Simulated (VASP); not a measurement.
# Al2O3 (P1) in VASP: single point with PBEsol

Aim: the single point of Al2O3 with PBEsol.

Everything below comes from runs of VASP 6.6.1. Logs are shortened: lines on timing, memory, paths and dates and some standing lists are left out, and cuts for length are marked.

## (1) The cell of the first run

The typed cell holds 20 atoms: a = 9.174 Å, b = 9.174 Å, c = 9.174 Å, α = 30.36°, β = 30.36°, γ = 30.36°.

## (2) Single point, PBEsol

Contents of INCAR:

```
PREC     = Accurate       # precision mode
ENCUT    = 520            # plane-wave cutoff, eV
EDIFF    = 1E-6           # SCF threshold, eV
ISMEAR   = -1             # smearing method
SIGMA    = 0.24           # smearing width, eV
LREAL    = False          # projectors in reciprocal space
LASPH    = True           # aspherical terms in the spheres
NELM     = 120            # most SCF steps
ALGO     = Normal         # electronic algorithm
ISIF     = 2              # what is computed and relaxed
LWAVE    = False          # write WAVECAR
LCHARG   = False          # write CHGCAR
GGA      = PS             # functional
NBANDS   = 64             # bands
GGA_COMPAT= False
```

Contents of KPOINTS:

```
Automatic mesh
0
Gamma
  4 4 4
```

Contents of POSCAR:

```
Al2O3
1.0
   -2.4025140000     -1.3870920000      8.7441690000
    2.4025140000     -1.3870920000      8.7441690000
    0.0000000000      2.7741840000      8.7441690000
Al O
8 12
Direct
    0.0639117107      0.1640568087      0.0205513800
    0.1287638316      0.1981494835      0.2230417464
    0.2857512694      0.4049181088      0.2953019588
    0.3880570444      0.4639358946      0.4559872704
    0.4942459813      0.6082515604      0.6401037278
    0.6889525402      0.6657684922      0.6719895675
    0.7841655864      0.8499300315      0.8639805286
    0.8582462018      0.9768303183      0.9587395647
    0.8904129043      0.3394899960      0.6526201845
    0.1043027207      0.9167017327      0.6128386254
    0.2476703841      0.6645253951      0.9696182617
    0.5986620709      0.9463395454      0.3393283870
    0.7545311200      0.6398179487      0.2333985195
    0.4850157259      0.2412710485      0.9303371999
    0.3381517224      0.9014366814      0.1405541803
    0.7200358528      0.4327534478     -0.0086782936
    0.7939904428      0.1809659194      0.4128255986
    0.1293268521      0.4362969675      0.8492847898
    0.4379062674      0.0796565340      0.6404431795
    0.0818718617      0.6784968970      0.3766518090
```

Potentials or basis: VASP PAW PBE potentials, release 64 (Al, O).

Launch:

```
> cat potpaw_PBE.64/Al/POTCAR potpaw_PBE.64/O/POTCAR > POTCAR
> mpirun -np 1 vasp_std > vasp.out
```

OUTCAR:

```text
PREC = Accurate
   ENCUT = 520
   EDIFF = 1E-6
   ISMEAR = -1
   LREAL = False
   LASPH = True
   NELM = 120
   ISIF = 2
   GGA = PS

 ion  position               nearest neighbor table
   1  0.064  0.164  0.021-  16 1.73  15 1.76  18 1.80  19 1.99  17 2.01  20 2.26   4 2.49   2 2.67
                             4 2.96   4 3.05   6 3.08   7 3.34
   2  0.129  0.198  0.223-  10 1.79  14 1.82  18 1.90  17 1.90  15 1.92  13 2.08   1 2.67   7 2.78
                             7 2.82   7 2.84   5 3.18   5 3.20   5 3.36
   3  0.286  0.405  0.295-  11 1.68  20 1.75   9 2.03  12 2.08  19 2.24  16 2.25   6 2.58   6 2.70
                             4 2.83   8 3.14   8 3.14   6 3.15   5 3.20
   4  0.388  0.464  0.456-  17 1.82  18 1.84  19 1.94  15 1.94  20 1.95  16 2.39   1 2.49   3 2.83
                             1 2.96   1 3.05   7 3.19   7 3.24   7 3.27
   5  0.494  0.608  0.640-  14 1.75  11 1.84  13 1.91  10 1.93  12 1.99   9 2.02   6 2.52   8 2.74
                             8 2.76   8 2.94   2 3.18   3 3.20   2 3.20   2 3.36
   6  0.689  0.666  0.672-  16 1.68   9 1.79  20 1.92  12 1.94  19 1.99  11 2.19   5 2.52   3 2.58
                             3 2.70   1 3.08   3 3.15   8 3.27   8 3.36
   7  0.784  0.850  0.864-  10 1.82  13 1.82  18 1.96  15 2.05  17 2.12  14 2.16   8 2.59   2 2.78
                             2 2.82   2 2.84   4 3.19   4 3.24   4 3.27   1 3.34
   8  0.858  0.977  0.959-  12 1.75   9 1.78  11 1.85  14 1.95  10 2.00  13 2.08   7 2.59   5 2.74
                             5 2.76   5 2.94   3 3.14   3 3.14   6 3.27   6 3.36
   9  0.890  0.339  0.653-   8 1.78   6 1.79   5 2.02   3 2.03
  10  0.104  0.917  0.613-   2 1.79   7 1.82   5 1.93   8 2.00
  11  0.248  0.665  0.970-   3 1.68   5 1.84   8 1.85   6 2.19
  12  0.599  0.946  0.339-   8 1.75   6 1.94   5 1.99   3 2.08
  13  0.755  0.640  0.233-   7 1.82   5 1.91   8 2.08   2 2.08
  14  0.485  0.241  0.930-   5 1.75   2 1.82   8 1.95   7 2.16
  15  0.338  0.901  0.141-   1 1.76   2 1.92   4 1.94   7 2.05
  16  0.720  0.433  0.991-   6 1.68   1 1.73   3 2.25   4 2.39
  17  0.794  0.181  0.413-   4 1.82   2 1.90   1 2.01   7 2.12
  18  0.129  0.436  0.849-   1 1.80   4 1.84   2 1.90   7 1.96
  19  0.438  0.080  0.640-   4 1.94   1 1.99   6 1.99   3 2.24
  20  0.082  0.678  0.377-   3 1.75   6 1.92   4 1.95   1 2.26

  LATTYP: Found a trigonal (rhomboedric) cell.
 ALAT       =     9.1736900557
 COS(alpha) =     0.8628253932

  Lattice vectors:

 A1 = (  -2.4025140000,  -1.3870920000,   8.7441690000)
 A2 = (   2.4025140000,  -1.3870920000,   8.7441690000)
 A3 = (   0.0000000000,   2.7741840000,   8.7441690000)

Analysis of symmetry for initial positions (statically):
=====================================================================
 Subroutine PRICEL returns:
 Original cell was already a primitive cell.

 Routine SETGRP: Setting up the symmetry group for a
 trigonal (rhombohedral) supercell.

 Subroutine GETGRP returns: Found  1 space group operations
 (whereof  1 operations were pure point group operations)
[... 167 lines left out ...]
   ISMEAR =    -1;   SIGMA  =   0.24  broadening in eV -4-tet -1-fermi 0-gaus
   EFERMI_NEDOS =   21; number of points for ismear=-14 and -15
   IALGO  =     38    algorithm
   IMIX   =      4    mixing-type and parameters
     AMIX     =   0.40;   BMIX     =  1.00
     AMIX_MAG =   1.60;   BMIX_MAG =  1.00
  volume/ion in A,a.u.               =       8.74        58.99
  Fermi-wavevector in a.u.,A,eV,Ry     =   1.340556  2.533283 24.450894  1.797090
  Thomas-Fermi vector in A             =   2.468859
   LORBIT       =      0    0 simple, 1 ext, 2 COOP (PROOUT), +10 PAW based schemes
   GGA     = PS    functional components
   LHFCALC =     F    Hartree Fock is set to
   AEXX    =    0.0000 exact exchange contribution
   IVDW    =     0    specifies the selected vdW correction
   LEPSILON=     F    determine dielectric tensor
   LRPA    =     F    only Hartree local field effects (RPA)
 non-spin polarized calculation
  energy-cutoff  :      520.00
  volume of cell :      174.84
 maximum number of plane-waves:      4727
 NGX is ok and might be reduce to    70
   NGX = 35   NGY = 35   NGZ = 35

 number of electron      95.9999999 magnetization

 Free energy of the ion-electron system (eV)
  ---------------------------------------------------
  ext. energy  EPLUGINS =         0.00000000
  ---------------------------------------------------
  free energy    TOTEN  =      -151.64793136 eV

  energy without entropy =     -151.64772634  energy(sigma->0) =     -151.64782885

 E-fermi :   9.2528     XC(G=0): -11.7710

 val. band max:        6.7730090898   @ k =   0.0000   0.0000   0.0000
 cond. band min:      11.0013252983   @ k =   0.0000   0.0000   0.0000
 fundamental gap:      4.2283162086
 Fermi energy:         9.2528063001

 k-point     1 :       0.0000    0.0000    0.0000
  band No.  band energies     occupation
      1     -13.7880      2.00000
      2     -12.8864      2.00000
      3     -12.2704      2.00000
      4     -11.7689      2.00000
      5     -11.4289      2.00000
      6     -11.1887      2.00000
[... 1501 lines left out ...]
     59      16.5404      0.00000
     60      16.7458      0.00000

 [... further k-points ...]

 [bands above 60 left out]

------------------------ aborting loop because EDIFF is reached ----------------------------------------

  FORCE on cell =-STRESS in cart. coord.  units (eV):
  Direction    XX          YY          ZZ          XY          YZ          ZX
  --------------------------------------------------------------------------------------
  -------------------------------------------------------------------------------------
  Total        3.6657198     12.1156778      8.7192297     -2.0485018      2.5965017     -0.2634670
  in kB       33.5914588    111.0241128     79.9001718    -18.7718015     23.7934932     -2.4143256
  external PRESSURE =      74.8385811 kB  Pullay stress =       0.0000000 kB

 VOLUME and BASIS-vectors are now :
 -----------------------------------------------------------------------------
  energy-cutoff  :      520.00
  volume of cell :      174.84
      direct lattice vectors                 reciprocal lattice vectors
    -2.402514000 -1.387092000  8.744169000    -0.208115333 -0.120155452  0.038120642
     2.402514000 -1.387092000  8.744169000     0.208115333 -0.120155452  0.038120642
     0.000000000  2.774184000  8.744169000     0.000000000  0.240310905  0.038120642

 POSITION                                       TOTAL-FORCE (eV/Angst)
 -----------------------------------------------------------------------------------
      0.24060     -0.25920      2.17310        -1.587526      2.415533     -1.949861
      0.16670      0.16530      4.80890         1.335589     -0.369224     -1.234034
      0.28630     -0.13880      8.62150        -4.072185      3.323346      2.020418
      0.18230      0.08320     11.43720        -0.229595     -2.016280     -0.987069
      0.27390      0.24650     15.23760         0.461991     -2.599172     -1.596499
     -0.05570     -0.01490     17.72190         3.291730     -3.101760      3.076548
[... 12 lines left out ...]
     -0.86070      1.05880     10.12580         2.229833      1.200432     -1.421775
      1.43340     -0.00980      9.94230         1.166503     -0.405833      0.211879
 -----------------------------------------------------------------------------------
    total drift:                               -0.000285     -0.000021      0.001028

  FREE ENERGIE OF THE ION-ELECTRON SYSTEM (eV)
  ---------------------------------------------------
  free  energy   TOTEN  =      -151.6479313649 eV

  energy  without entropy=     -151.6477263431  energy(sigma->0) =     -151.64782885
```

OSZICAR:

```text
N       E                     dE             d eps       ncg     rms          rms(c)
DAV:   1     0.491616908639E+03    0.49162E+03   -0.50918E+04  4624   0.143E+03
DAV:   2    -0.135470078009E+03   -0.62709E+03   -0.60737E+03  5688   0.308E+02
DAV:   3    -0.167663892127E+03   -0.32194E+02   -0.32036E+02  5592   0.737E+01
DAV:   4    -0.167987129356E+03   -0.32324E+00   -0.32265E+00  5528   0.819E+00
DAV:   5    -0.167991765940E+03   -0.46366E-02   -0.46350E-02  5464   0.955E-01    0.243E+01
DAV:   6    -0.151954704194E+03    0.16037E+02   -0.60411E+01  5448   0.303E+01    0.907E+00
DAV:   7    -0.151772188229E+03    0.18252E+00   -0.15163E+00  5432   0.509E+00    0.477E+00
DAV:   8    -0.151654189731E+03    0.11800E+00   -0.16042E-01  5528   0.234E+00    0.141E+00
DAV:   9    -0.151646797439E+03    0.73923E-02   -0.36674E-02  5704   0.128E+00    0.408E-01
DAV:  10    -0.151648151666E+03   -0.13542E-02   -0.11246E-02  5488   0.493E-01    0.273E-01
DAV:  11    -0.151647903079E+03    0.24859E-03   -0.19390E-03  5472   0.254E-01    0.132E-01
DAV:  12    -0.151647940135E+03   -0.37055E-04   -0.32930E-04  5680   0.118E-01    0.227E-02
DAV:  13    -0.151647935337E+03    0.47977E-05   -0.11152E-04  5608   0.583E-02    0.180E-02
DAV:  14    -0.151647932328E+03    0.30092E-05   -0.14508E-05  5504   0.196E-02    0.844E-03
DAV:  15    -0.151647931365E+03    0.96303E-06   -0.40924E-06  5280   0.106E-02
   1 F= -.15164793E+03 E0= -.15164783E+03  d E =-.205022E-03
```

Wall time 23 min (1 thread of Intel Xeon Platinum 8259CL at 2.50GHz (Skylake/Cascade Lake), shared host); peak memory 0.78 GiB.

What came out:

* Free energy: -151.6479 eV
* Pressure: 7.5 GPa
* Largest force: 6.184 eV/Å
* Band gap on the k mesh: 4.23 eV

Forces on the atoms (eV/Å):
```
Al  -1.588  2.416 -1.950
Al   1.336 -0.369 -1.234
Al  -4.072  3.323  2.020
Al  -0.230 -2.016 -0.987
Al   0.462 -2.599 -1.596
Al   3.292 -3.102  3.077
Al   1.089  0.107 -2.777
Al  -0.539  0.351 -1.029
O    0.023 -1.027 -0.271
O   -0.485  0.389  1.793
O    0.397 -2.413 -0.704
O    1.565  1.403  1.454
O   -1.978 -0.142  0.793
O   -1.392  0.229 -0.668
O   -5.684  0.333  2.413
O    0.353  3.217 -0.182
O    0.608  1.867  1.453
O    3.446 -2.761 -0.395
O    2.230  1.200 -1.422
O    1.167 -0.406  0.212
```

Stress tensor (GPa, compression positive):
```
 3.36 -1.88 -0.24
-1.88 11.10  2.38
-0.24  2.38  7.99
```

Levels at points of the mesh, in eV from the valence-band top:
```csv
k point,band 46,band 47,band 48,band 49,band 50,band 51
"(0.00, 0.00, 0.00)",-0.67,-0.18,0.00,4.23,6.27,6.77
"(0.50, 0.00, 0.00)",-1.04,-0.61,-0.27,6.66,7.09,7.25
"(0.00, 0.50, 0.00)",-1.00,-0.63,-0.34,6.45,6.87,7.58
"(0.00, 0.00, 0.50)",-1.12,-0.75,-0.13,6.76,7.01,7.37
"(0.50, 0.50, 0.00)",-1.13,-0.71,-0.18,6.83,7.07,7.43
"(0.50, 0.00, 0.50)",-0.96,-0.66,-0.25,6.45,6.95,7.49
"(0.00, 0.50, 0.50)",-0.88,-0.60,-0.38,6.74,7.12,7.18
"(0.50, 0.50, 0.50)",-0.70,-0.19,-0.01,5.00,5.32,6.87
```

Caveat: the cell stands under pressure; the PAW data sets were made with another functional, which shifts forces and pressure a little. A k mesh can miss the band edges.
